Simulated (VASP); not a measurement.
Here is a VASP 6.6.1 calculation.

Contents of POSCAR:

```
P
1.0
    1.7257251780      0.9963478961      3.1296800121
   -1.7257251780      0.9963478961      3.1296800121
    0.0000000000     -1.9926957921      3.1296800121
P
2
Direct
    0.7729197500      0.7729197500      0.7729197500
    0.2270802500      0.2270802500      0.2270802500
```

INCAR.step1

```
SYSTEM = P
PREC = Accurate
ENCUT = 600
ISMEAR = -1
SIGMA = 0.05
LREAL = .False.
LASPH = .True.
NELM = 100
GGA = PE
ALGO = Normal
EDIFF = 1E-4
LWAVE = .True.
LCHARG = .False.
```

INCAR.step2

```
SYSTEM = P
PREC = Accurate
ENCUT = 600
EDIFF = 1E-6
ISMEAR = -1
SIGMA = 0.05
LREAL = .False.
LASPH = .True.
NELM = 100
ALGO = Normal
ISIF = 3
LWAVE = .False.
LCHARG = .False.
METAGGA = R2SCAN
LMIXTAU = .True.
IBRION = 2
NSW = 60
EDIFFG = -0.01
ISTART = 1
```

Contents of KPOINTS:

```
Automatic mesh
0
Gamma
  9 9 9
  0 0 0
```

Potentials or basis: VASP PAW PBE potentials, release 64 (P).

The run is started by

```sh
$ cat potpaw_PBE.64/P/POTCAR > POTCAR
$ cp INCAR.step1 INCAR
$ mpirun -np 1 vasp_std > vasp.out
$ cp INCAR.step2 INCAR
$ mpirun -np 1 vasp_std > vasp.out
```

(1) Estimate the relaxed volume.

(2) What does it give for the relaxed cell?

(3) What does it give for the space group after relaxing (to 0.1 Å)?

(4) Estimate the band gap on the k mesh.

## Answers

(1) 16.21 Å³/atom.

(2) a = 3.711 Å, b = 3.711 Å, c = 3.711 Å, α = 55.57°, β = 55.57°, γ = 55.57°.

(3) R-3m (No. 166).

(4) zero (bands 5 and 6 overlap by 0.73 eV).

Caveat: the PAW data sets were made with another functional, which shifts forces and pressure a little.

Time and hardware: the r2SCAN cell relaxation behind this (2 atoms in its input) took 2.3 min of wall time on one MPI rank of AMD EPYC 9R45 (Zen 5). The host was shared with other jobs, which can slow a run.
